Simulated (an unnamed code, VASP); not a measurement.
**FeNi in VASP and in the unnamed code**

```
Fe Ni
1.0
     2.43028    0.00000    0.00000
     0.00000    2.43028    0.00000
     0.00000    0.00000    3.50047
Fe Ni
1 1
Cartesian
  0.0000 0.0000 0.0000
  1.2151 1.2151 1.7502
```

Alike in both runs: functional LDA; k mesh 18 × 18 × 12; occupations gaussian, width 0.1 eV; collinear spin.

The unnamed code relaxed the structure, and its values are those at the end. VASP's run is a single point on that final structure, the one shown.

```csv
,VASP,unnamed code
version,VASP 6.6.1,unnamed code
potentials or method,"VASP PAW LDA potentials, release 64 (Fe, Ni)","scalar-relativistic, plane waves, PAW"
plane-wave cutoff (eV),520,420
valence electrons in the cell,18,34
```

|  | VASP | unnamed code | unnamed code less VASP |
| --- | --- | --- | --- |
| gap on the k mesh at the Fermi level (eV) | none | none | - |
| pressure (GPa) | -0.6 | 0.0 | +0.64 |
| net moment per atom (μB) | 1.47 | 1.50 | +0.034 |
| size of the moment on the site where the two differ most (μB) | 2.30 | 2.36 | +0.067 |

LDA's correlation is that of Perdew and Zunger in VASP and of Perdew and Wang (1992) in the unnamed code. Site moments also hang on the region over which each program counts them. A gap of «none» marks a metal or a gap that the smearing closes. VASP's potentials hold 18 valence electrons a cell and the unnamed code's 34, so a difference there can come from the potentials and not from the codes.

Run times:

|  | VASP | unnamed code |
| --- | --- | --- |
| wall time | not given | 151 s |
| run on | 1 core | 1 thread |
| processor | Intel Xeon 8259CL | Arm Neoverse V1 |
| launch command | `mpirun -np 1 vasp_std > vasp.out` | `dft run input.yaml --threads 1 --pin off --max-ram 3072MiB --backend cpu --events-out ev --progress --plain --runs-dir out` |

Each time is that of a single run on a shared host, so it is rough. The unnamed code's time covers its whole relaxation, of 5 steps. The unnamed code was a development build.
